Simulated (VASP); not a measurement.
# Be3ZnSe4: single point with PBE

The system is Be3ZnSe4.

```
Be Zn Se
1.0
     5.31996    0.00000    0.00000
     0.00000    5.31996    0.00000
     0.00000    0.00000    5.31996
Be Zn Se
3 1 4
Direct
  0.50000 0.00000 0.00000
  0.00000 0.00000 0.50000
  0.00000 0.50000 0.00000
  0.50000 0.50000 0.50000
  0.76277 0.23723 0.76277
  0.76277 0.76277 0.23723
  0.23723 0.23723 0.23723
  0.23723 0.76277 0.76277
```

| Property | Result |
| --- | --- |
| Program | VASP 6.6.1 |
| Task | single point |
| Functional | PBE |
| Potentials or basis | VASP PAW PBE potentials, release 64 (Be, Zn, Se) |
| Cutoff | 520 eV |
| k mesh | 4 × 4 × 4 |
| Occupations | gaussian, width 0.02 eV |
| Spin | no spin polarisation |
| Dipole correction | no |
| Further INCAR settings | ALGO = Normal; EDIFF = 1e-06; NBANDS = 31 |

```json
{
 "Pressure": "0.2 GPa",
 "Largest force": "0.017 eV/Å",
 "Band gap on the k mesh": "2.75 eV"
}
```

Forces on the atoms (eV/Å):
```
Be   0.000  0.000  0.000
Be   0.000  0.000  0.000
Be   0.000  0.000  0.000
Zn   0.000  0.000  0.000
Se   0.010 -0.010  0.010
Se   0.010  0.010 -0.010
Se  -0.010 -0.010 -0.010
Se  -0.010  0.010  0.010
```

Levels at points of the mesh, in eV from the valence-band top:
```
           k point  band 18  band 19  band 20  band 21  band 22  band 23  band 24  band 25
(0.00, 0.00, 0.00)    -2.42     0.00     0.00     0.00     2.75     2.75     2.75     2.95
(0.50, 0.00, 0.00)    -1.75    -1.75    -1.15    -1.15     3.52     4.03     4.96     5.14
(0.50, 0.50, 0.00)    -1.59    -1.08    -0.79    -0.79     4.50     4.63     4.63     5.31
(0.50, 0.50, 0.50)    -1.20    -0.58    -0.58    -0.58     3.10     3.82     3.82     3.82
```

Run time: 45 s on 1 thread of AMD EPYC 7R13 Processor (Zen 3), on a shared host, peak memory 0.22 GiB.

A k mesh can miss the band edges.
